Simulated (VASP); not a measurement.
# Sb (Fd-3m) in VASP: further runs

The runs below take Sb through relaxation of cell and atoms, single point, with PBE.

Program: VASP 6.6.1. These are calculated values, not measurements. Logs are shortened: lines on timing, memory, paths and dates and some standing lists are left out, and cuts for length are marked.

## (1) The cell of the first run

Symmetry: Fd-3m, No. 227, cubic system. Conventional cell: a = 6.439 Å, b = 6.439 Å, c = 6.439 Å, α = 90.00°, β = 90.00°, γ = 90.00°. Within 3.7 Å of Sb (site symmetry -43m) lie 4 Sb at 2.79 Å.

This isn't the form of Sb at room conditions, which is rhombohedral.

## (2) Relaxation of cell and atoms, PBE

INCAR reads:

```
SYSTEM = Sb
ALGO = Normal
EDIFF = 1E-6
EDIFFG = -0.005
ENCUT = 600
GGA = PE
IBRION = 2
ISIF = 3
ISMEAR = -1
LASPH = .True.
LCHARG = .False.
LREAL = .False.
LWAVE = .False.
NELM = 100
NSW = 100
PREC = Accurate
SIGMA = 0.05
```

KPOINTS reads:

```
k-points
0
Gamma
  10 10 10
  0 0 0
```

POSCAR reads:

```
Sb
1.0
    0.0000000000      3.2195088072      3.2195088072
    3.2195088072      0.0000000000      3.2195088072
    3.2195088072      3.2195088072      0.0000000000
Sb
2
Direct
    0.0000000000      0.0000000000      0.0000000000
    0.2500000000      0.2500000000      0.2500000000
```

Potentials or basis: VASP PAW PBE potentials, release 64 (Sb).

Run with:

```console
$ cat potpaw_PBE.64/Sb/POTCAR > POTCAR
$ mpirun -np 1 vasp_std > vasp.out
```

OUTCAR:

```text
SYSTEM = Sb
   EDIFF = 1E-6
   EDIFFG = -0.005
   ENCUT = 600
   GGA = PE
   IBRION = 2
   ISIF = 3
   ISMEAR = -1
   LASPH = .True.
   LREAL = .False.
   NELM = 100
   NSW = 100
   PREC = Accurate

 ion  position               nearest neighbor table
   1  0.000  0.000  0.000-   2 2.79   2 2.79   2 2.79   2 2.79
   2  0.250  0.250  0.250-   1 2.79   1 2.79   1 2.79   1 2.79

  LATTYP: Found a face centered cubic cell.
 ALAT       =     6.4390176144

  Lattice vectors:

 A1 = (   0.0000000000,   3.2195088072,   3.2195088072)
 A2 = (   3.2195088072,   0.0000000000,   3.2195088072)
 A3 = (   3.2195088072,   3.2195088072,   0.0000000000)

Analysis of symmetry for initial positions (statically):
=====================================================================
 Subroutine PRICEL returns:
 Original cell was already a primitive cell.

 Routine SETGRP: Setting up the symmetry group for a
 face centered cubic supercell.

 Subroutine GETGRP returns: Found 48 space group operations
 (whereof 24 operations were pure point group operations)
 out of a pool of 48 trial point group operations.

The static configuration has the point symmetry T_d .
 The point group associated with its full space group is O_h .

Analysis of symmetry for dynamics (positions and initial velocities):
=====================================================================
 Subroutine PRICEL returns:
 Original cell was already a primitive cell.

 Routine SETGRP: Setting up the symmetry group for a
 face centered cubic supercell.

 Subroutine GETGRP returns: Found 48 space group operations
 (whereof 24 operations were pure point group operations)
 out of a pool of 48 trial point group operations.

The dynamic configuration has the point symmetry T_d .
 The point group associated with its full space group is O_h .

 Subroutine INISYM returns: Found 48 space group operations
 (whereof 24 operations are pure point group operations),
 and found     1 'primitive' translations

----------------------------------------------------------------------------------------

                                     Primitive cell

  volume of cell :      66.7419

  direct lattice vectors                    reciprocal lattice vectors
     0.000000000  3.219508807  3.219508807    -0.155303194  0.155303194  0.155303194
     3.219508807  0.000000000  3.219508807     0.155303194 -0.155303194  0.155303194
     3.219508807  3.219508807  0.000000000     0.155303194  0.155303194 -0.155303194

  length of vectors
     4.553073019  4.553073019  4.553073019     0.268993022  0.268993022  0.268993022

  position of ions in fractional coordinates (direct lattice)
     0.000000000  0.000000000  0.000000000
     0.250000000  0.250000000  0.250000000

  ion indices of the primitive-cell ions
   primitive index   ion index
[... 65 lines left out ...]
   PREC   = accura    normal or accurate (medium, high low for compatibility)
   ISTART =      0    job   : 0-new  1-cont  2-samecut
   ICHARG =      2    charge: 1-file 2-atom 10-const
   ISPIN  =      1    spin polarized calculation?
   LNONCOLLINEAR =      F non collinear calculations
   LSORBIT =      F    spin-orbit coupling
   LASPH  =      T    aspherical Exc in radial PAW
   ENCUT  =  600.0 eV  44.10 Ry    6.64 a.u.   9.09  9.09  9.09*2*pi/ulx,y,z
   NELM   =    100;   NELMIN=  2; NELMDL= -5     # of ELM steps
   EDIFF  = 0.1E-05   stopping-criterion for ELM
   LREAL  =      F    real-space projection
   EDIFFG = -.5E-02   stopping-criterion for IOM
   NSW    =    100    number of steps for IOM
   IBRION =      2    ionic relax: 0-MD 1-quasi-New 2-CG
   NFREE  =      1    steps in history (QN), initial steepest desc. (CG)
   ISIF   =      3    stress and relaxation
   ISYM   =      2    0-nonsym 1-usesym 2-fastsym
   POTIM  = 0.5000    time-step for ionic-motion
   TEBEG  =    0.0;   TEEND  =   0.0 temperature during run
   PSTRESS=    0.0 pullay stress
   NELECT =      10.0000    total number of electrons
   NUPDOWN=      -1.0000    fix difference up-down
   EMIN   =  10.00;   EMAX   =-10.00  energy-range for DOS
   EFERMI =   0.00;   METHOD = LEGACY
   ISMEAR =    -1;   SIGMA  =   0.05  broadening in eV -4-tet -1-fermi 0-gaus
   EFERMI_NEDOS =   21; number of points for ismear=-14 and -15
   IALGO  =     38    algorithm
   IMIX   =      4    mixing-type and parameters
     AMIX     =   0.40;   BMIX     =  1.00
     AMIX_MAG =   1.60;   BMIX_MAG =  1.00
  volume/ion in A,a.u.               =      33.37       225.20
  Fermi-wavevector in a.u.,A,eV,Ry     =   0.869511  1.643138 10.286683  0.756050
  Thomas-Fermi vector in A             =   1.988344
   LORBIT       =      0    0 simple, 1 ext, 2 COOP (PROOUT), +10 PAW based schemes
   GGA     = PE    functional components
   LHFCALC =     F    Hartree Fock is set to
   AEXX    =    0.0000 exact exchange contribution
   IVDW    =     0    specifies the selected vdW correction
   LEPSILON=     F    determine dielectric tensor
   LRPA    =     F    only Hartree local field effects (RPA)
 conjugate gradient relaxation of ions
 non-spin polarized calculation
  energy-cutoff  :      600.00
  volume of cell :       66.74
 maximum number of plane-waves:      2252
   NGX = 19   NGY = 19   NGZ = 19

--------------------------------------- Ionic step        1  -------------------------------------------

 number of electron      10.0000000 magnetization

 Free energy of the ion-electron system (eV)
  ---------------------------------------------------
  ext. energy  EPLUGINS =         0.00000000
  ---------------------------------------------------
  free energy    TOTEN  =        -7.06169955 eV

  energy without entropy =       -7.04612112  energy(sigma->0) =       -7.05391033

 E-fermi :   6.2774     XC(G=0):  -8.9022

 val. band max:        6.2611865572   @ k =   0.3000   0.3000   0.0000
 cond. band min:       6.2854103017   @ k =   0.3000   0.2000   0.0000
 fundamental gap:      0.0242237445
 Fermi energy:         6.2773812798

 k-point     1 :       0.0000    0.0000    0.0000
  band No.  band energies     occupation
      1      -6.7199      2.00000
      2       2.2250      2.00000
      3       4.1525      2.00000
      4       4.1525      2.00000
      5       4.1525      2.00000
      6       6.6826      0.00060
      7       6.6826      0.00060
      8       6.6826      0.00060
      9      10.2274      0.00000
[... 419 lines left out ...]
--------------------------------------- Ionic step        5  -------------------------------------------

 number of electron      10.0000000 magnetization

 Free energy of the ion-electron system (eV)
  ---------------------------------------------------
  ext. energy  EPLUGINS =         0.00000000
  ---------------------------------------------------
  free energy    TOTEN  =        -7.66414250 eV

  energy without entropy =       -7.65084152  energy(sigma->0) =       -7.65749201

 E-fermi :   3.8125     XC(G=0):  -7.8574

 val. band max:        3.7961036127   @ k =   0.2000   0.2000   0.0000
 cond. band min:       3.8906346570   @ k =   0.3000   0.2000   0.0000
 fundamental gap:      0.0945310443
 Fermi energy:         3.8124959597

 k-point     1 :       0.0000    0.0000    0.0000
  band No.  band energies     occupation
      1      -7.5600      2.00000
      2      -1.5204      2.00000
      3       2.1122      2.00000
      4       2.1122      2.00000
      5       2.1122      2.00000
      6       4.3933      0.00002
      7       4.3933      0.00002
      8       4.3933      0.00002
      9       7.8236      0.00000
[... 305 lines left out ...]
  FREE ENERGIE OF THE ION-ELECTRON SYSTEM (eV)
  ---------------------------------------------------
  free  energy   TOTEN  =        -7.6641425008 eV

  energy  without entropy=       -7.6508415185  energy(sigma->0) =       -7.65749201

 reached required accuracy - stopping structural energy minimisation
```

OSZICAR:

```text
N       E                     dE             d eps       ncg     rms          rms(c)
DAV:   1     0.384726545314E+02    0.38473E+02   -0.37497E+03   846   0.934E+02
DAV:   2    -0.540308665989E+01   -0.43876E+02   -0.43100E+02  1188   0.130E+02
DAV:   3    -0.707933429967E+01   -0.16762E+01   -0.16386E+01  1022   0.285E+01
DAV:   4    -0.710422423517E+01   -0.24890E-01   -0.24867E-01  1070   0.347E+00
[... 36 lines left out ...]
       N       E                     dE             d eps       ncg     rms          rms(c)
DAV:   1    -0.766425137868E+01   -0.15460E-03   -0.27194E-03   926   0.271E-01    0.389E-02
DAV:   2    -0.766417757211E+01    0.73807E-04   -0.71048E-05   860   0.538E-02    0.222E-02
DAV:   3    -0.766414234746E+01    0.35225E-04   -0.92249E-05   924   0.462E-02    0.757E-03
DAV:   4    -0.766414250076E+01   -0.15329E-06   -0.87118E-07   668   0.741E-03
   5 F= -.76641425E+01 E0= -.76574920E+01  d E =-.456622E-04
```

CONTCAR:

```text
Sb
   1.00000000000000
     0.0000000000000000    3.4951079452428475    3.4951079452428475
     3.4951079452428475    0.0000000000000000    3.4951079452428475
     3.4951079452428475    3.4951079452428475    0.0000000000000000
  Sb
     2
Direct
     0.0000000000000000    0.0000000000000000    0.0000000000000000
     0.2500000000000000    0.2500000000000000    0.2500000000000000

  0.00000000E+00  0.00000000E+00  0.00000000E+00
  0.00000000E+00  0.00000000E+00  0.00000000E+00
```

It took 1.8 min on 1 thread of Intel Xeon 8259CL, shared host; peak memory 0.23 GiB.

Results:

```
Free energy                           : -7.6641 eV
Relaxed volume                        : 42.70 Å³/atom
Relaxed cell                          : a = 4.943 Å, b = 4.943 Å, c = 4.943 Å, α = 60.00°, β = 60.00°, γ = 60.00°
Space group after relaxing (to 0.1 Å) : Fd-3m (No. 227)
Energy gained by relaxing             : 301.2 meV/atom
Ionic steps                           : 5
Pressure after relaxing               : 0.0 GPa
Band gap on the k mesh                : zero (bands 5 and 6 overlap by 1.04 eV)
```

Step by step:
```csv
step,energy change (eV),largest force (eV/Å),pressure (GPa),volume (Å³)
1,0.0000,0.0000,12.67,66.74
2,-0.5031,0.0000,-2.82,95.62
3,-0.6024,0.0000,0.08,85.20
4,-0.6024,0.0000,-0.07,85.60
5,-0.6024,0.0000,0.01,85.39
```

Final structure:
```
Sb
1.0
     0.00000    3.49511    3.49511
     3.49511    0.00000    3.49511
     3.49511    3.49511    0.00000
Sb
2
Direct
  0.00000 0.00000 0.00000
  0.25000 0.25000 0.25000
```

Levels at points of the mesh, in eV from the Fermi level:
| k point | band 3 | band 4 | band 5 | band 6 | band 7 | band 8 |
| --- | --- | --- | --- | --- | --- | --- |
| (0.00, 0.00, 0.00) | -1.70 | -1.70 | -1.70 | 0.58 | 0.58 | 0.58 |
| (0.50, 0.00, 0.00) | -2.46 | -2.46 | -2.16 | 1.62 | 1.62 | 4.00 |
| (0.50, 0.50, 0.00) | -3.30 | -3.30 | -0.39 | -0.39 | 4.18 | 4.18 |

Caveat: the volume moved by over 15 % at a fixed basis, so the end points are rough; spin-orbit coupling is left out, which moves the levels of the heavy elements.

## (3) Single point, PBE, non-collinear spin, zero start, spin-orbit coupling

This run uses another cell than the first one, of 42.67 Å³/atom.

INCAR reads:

```
SYSTEM = Sb
  PREC = Accurate
  ENCUT = 520
  EDIFF = 1E-6
  ISMEAR = -1
  SIGMA = 0.05
  LREAL = .False.
  LASPH = .True.
  NELM = 150
  ALGO = Normal
  ISIF = 2
  LWAVE = .False.
  LCHARG = .False.
  LNONCOLLINEAR = .True.
  MAGMOM = 0 0 0 0 0 0
  LORBIT = 11
  LSORBIT = .True.
  GGA_COMPAT = .False.
  LORBMOM = .True.
  GGA = PE
  NBANDS = 22
```

KPOINTS reads:

```
regular mesh
0
Gamma
  10 10 10
  0 0 0
```

POSCAR reads:

```
Sb
1.0
    0.0000000000      3.4945307669      3.4945307669
    3.4945307669      0.0000000000      3.4945307669
    3.4945307669      3.4945307669      0.0000000000
Sb
2
Direct
    0.0000000000      0.0000000000      0.0000000000
    0.2500000000      0.2500000000      0.2500000000
```

Potentials or basis: VASP PAW PBE potentials, release 64 (Sb).

Run with:

```console
$ cat potpaw_PBE.64/Sb/POTCAR > POTCAR
$ mpirun -np 1 vasp_ncl > vasp.out
```

Wall time 5.3 min (1 thread of Intel Xeon 8259CL, shared host); peak memory 0.54 GiB.

The run converged. Its results:

```
Free energy                                           : -7.8164 eV
Pressure                                              : 0.1 GPa
Net moment                                            : 0.00 μB per cell
Valence electrons inside the program's atomic spheres : Sb 2.37
```

Moments on the atoms (μB; x, y, z):
```
Sb  0.00 0.00 0.00
Sb  0.00 0.00 0.00
```

The gap in the log of VASP goes by the Fermi energy; the results here count the filled bands.